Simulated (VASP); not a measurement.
A run of VASP 6.6.1 is set up as follows.

The input INCAR:

```
  ALGO = Normal
  EDIFF = 1E-6
  ENCUT = 600
  GGA = PS
  GGA_COMPAT = F
  ISIF = 2
  ISMEAR = -1
  LASPH = T
  LCHARG = F
  LREAL = F
  LWAVE = F
  NBANDS = 7
  NELM = 120
  PREC = Accurate
  SIGMA = 0.05
```

File KPOINTS:

```
k-points
0
Gamma
  25 25 25
```

The input POSCAR:

```
Be
1.0
    0.0000000000      1.5739797167      1.5739797167
    1.5739797167      0.0000000000      1.5739797167
    1.5739797167      1.5739797167      0.0000000000
Be
1
Direct
    0.0000000000      0.0000000000      0.0000000000
```

Potentials or basis: VASP PAW PBE potentials, release 64 (Be).

The run is started by

```console
$ cat potpaw_PBE.64/Be/POTCAR > POTCAR
$ mpirun -np 1 vasp_std > vasp.out
```

Problem. What does it give for the band gap on the k mesh?

Solution. Zero (bands 1 and 2 overlap by 0.81 eV).

Problem. Estimate the pressure.

Solution. 0.4 GPa.

Caveat: the PAW data sets were made with another functional, which shifts forces and pressure a little.

The PBEsol single point behind this took 13 s of wall time on one MPI rank of Intel Xeon 8481C. The host was shared with other jobs.
